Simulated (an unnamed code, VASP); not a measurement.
**Two plane-wave programs on Mg5O**

```xyz
6
Lattice="4.4904 0.0000 0.0000 -2.2452 3.8888 0.0000 0.0000 0.0000 6.3144" Properties=species:S:1:pos:R:3 pbc="T T T"
Mg    0.0000    0.0000    4.3487
Mg    0.0000    0.0000    1.9658
Mg    2.2452    0.0000    0.0000
Mg   -1.1226    1.9444    0.0000
Mg    1.1226    1.9444    0.0000
O     0.0000    0.0000    0.0000
```

Alike in both runs: task relaxation of cell and atoms; functional PBE; k mesh 6 × 6 × 4; occupations gaussian, width 0.1 eV; no spin polarisation.

```csv
,VASP,unnamed code
version,VASP 6.6.1,unnamed code
potentials or method,"VASP PAW PBE potentials, release 64 (Mg, O)","scalar-relativistic, plane waves, PAW"
plane-wave cutoff (eV),600,420
valence electrons in the cell,16,56
```

The unnamed code gave:

| Quantity | Value |
| --- | --- |
| gap on the k mesh at the Fermi level, each at its own relaxed structure (eV) | none |
| relaxed volume (Å³/atom) | 31.09 |
| relaxed length of the cell vector where the two differ most in proportion (Å) | 5.655 |

**Question.** What did VASP give for the same quantities?

**Answer.** gap on the k mesh at the Fermi level, each at its own relaxed structure (eV): none; relaxed volume (Å³/atom): 30.35; relaxed length of the cell vector where the two differ most in proportion (Å): 5.591.

A gap of «none» marks a metal or a gap that the smearing closes. VASP's potentials hold 16 valence electrons a cell and the unnamed code's 56, so a difference there can come from the potentials and not from the codes.

Noted on VASP's run: the volume moved by over 15 %.

Run times:

- unnamed code: 55 s of wall time on 1 thread of an Intel Xeon Platinum 8259CL (Skylake/Cascade Lake), started by `dft run input.yaml --threads 1 --pin off --max-ram 2560MiB --backend cpu --events-out ev --progress --plain --runs-dir out`.

Each time is that of a single run on a host shared with other jobs, which can slow it. The unnamed code's time covers its whole relaxation, of 11 steps. The unnamed code was a development build.
